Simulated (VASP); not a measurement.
A run of VASP 6.6.1:

Contents of INCAR:

```
PREC     = Accurate       # precision mode
ENCUT    = 600            # plane-wave cutoff, eV
EDIFF    = 1E-6           # SCF threshold, eV
ISMEAR   = 0              # smearing method
SIGMA    = 0.1            # smearing width, eV
LREAL    = F              # projectors in reciprocal space
LASPH    = T              # aspherical terms in the spheres
NELM     = 200            # most SCF steps
ALGO     = Normal         # electronic algorithm
ISIF     = 2              # what is computed and relaxed
LWAVE    = F              # write WAVECAR
LCHARG   = T              # write CHGCAR
ISPIN    = 2              # spin polarisation
MAGMOM   = 0 0 0 1 0 0 0  # initial moments
LORBIT   = 11             # projections on sites
LMAXMIX  = 4              # l up to which the mixer works
GGA      = PE             # functional
LELF     = T              # ELF
LVHAR    = T            
NBANDS   = 32             # bands
GGA_COMPAT= F
```

File KPOINTS:

```
regular mesh
0
Gamma
  4 4 4
```

Contents of POSCAR:

```
Be3PdCl3
1.0
    4.9469794673      0.0000000000      0.0000000000
    0.0000000000      4.9469794673      0.0000000000
    0.0000000000      0.0000000000      4.9469794673
Be Pd Cl
3 1 3
Direct
    0.5000000000      0.0000000000      0.0000000000
    0.0000000000      0.5000000000      0.0000000000
    0.0000000000      0.0000000000      0.5000000000
    0.0000000000      0.0000000000      0.0000000000
    0.0000000000      0.5000000000      0.5000000000
    0.5000000000      0.0000000000      0.5000000000
    0.5000000000      0.5000000000      0.0000000000
```

Potentials or basis: VASP PAW PBE potentials, release 64 (Be, Pd, Cl).

Run with:

```bash
$ cat potpaw_PBE.64/Be/POTCAR potpaw_PBE.64/Pd/POTCAR potpaw_PBE.64/Cl/POTCAR > POTCAR
$ mpirun -np 1 vasp_std > vasp.out
```

Hardware: 1 thread of Intel(R) Xeon(R) 6975P-C (Granite Rapids), with other jobs on the host.

Q: How long does it take, and how much memory?

A: Wall time 68 s on 1 thread of Intel(R) Xeon(R) 6975P-C (Granite Rapids), with other jobs on the host, peak memory 0.32 GiB. Counts: scf iterations 16, k points 10.
